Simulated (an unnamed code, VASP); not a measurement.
# Two plane-wave programs on NaCl

```
Na Cl
1.0
     0.00000    2.73210    2.73210
     2.73210    0.00000    2.73210
     2.73210    2.73210    0.00000
Na Cl
1 1
Direct
  0.00000 0.00000 0.00000
  0.50000 0.50000 0.50000
```

Alike in both runs: functional LDA; k mesh 6 × 6 × 6; occupations gaussian, width 0.02 eV; no spin polarisation.

The unnamed code relaxed the structure, and its values are those at the end. VASP's run is a single point on that final structure, the one shown.

|  | VASP | unnamed code |
| --- | --- | --- |
| version | VASP 6.6.1 | unnamed code |
| potentials or method | VASP PAW LDA potentials, release 64 (Na_pv, Cl), cutoff 500 eV | scalar-relativistic, plane waves, PAW |
| valence electrons in the cell | 14 | 16 |

```csv
,VASP,unnamed code,unnamed code less VASP
gap on the k mesh at the Fermi level (eV),5.08,5.08,-0.004
least direct gap on the mesh (eV),5.08,5.08,-0.004
pressure (GPa),0.0,0.0,-0.01
```

LDA's correlation is that of Perdew and Zunger in VASP and of Perdew and Wang (1992) in the unnamed code. VASP's potentials hold 14 valence electrons a cell and the unnamed code's 16, so a difference there can come from the potentials and not from the codes.

Time and hardware:

|  | unnamed code | VASP |
| --- | --- | --- |
| wall time | 0.4 s | not given |
| run on | 4 threads | 1 core |
| processor | Intel Xeon 6975P-C (Granite Rapids) | Intel Xeon Platinum 8488C (Sapphire Rapids) |
| launch command | `dft run input.yaml --threads 4 --pin off --max-ram 10240MiB --backend cpu --events-out ev --progress --plain --runs-dir out` | `mpirun -np 1 vasp_std > vasp.out` |

Each run was timed once on a shared host, so it is rough. The unnamed code's time covers its whole relaxation, of 2 steps. The unnamed code was a development build.
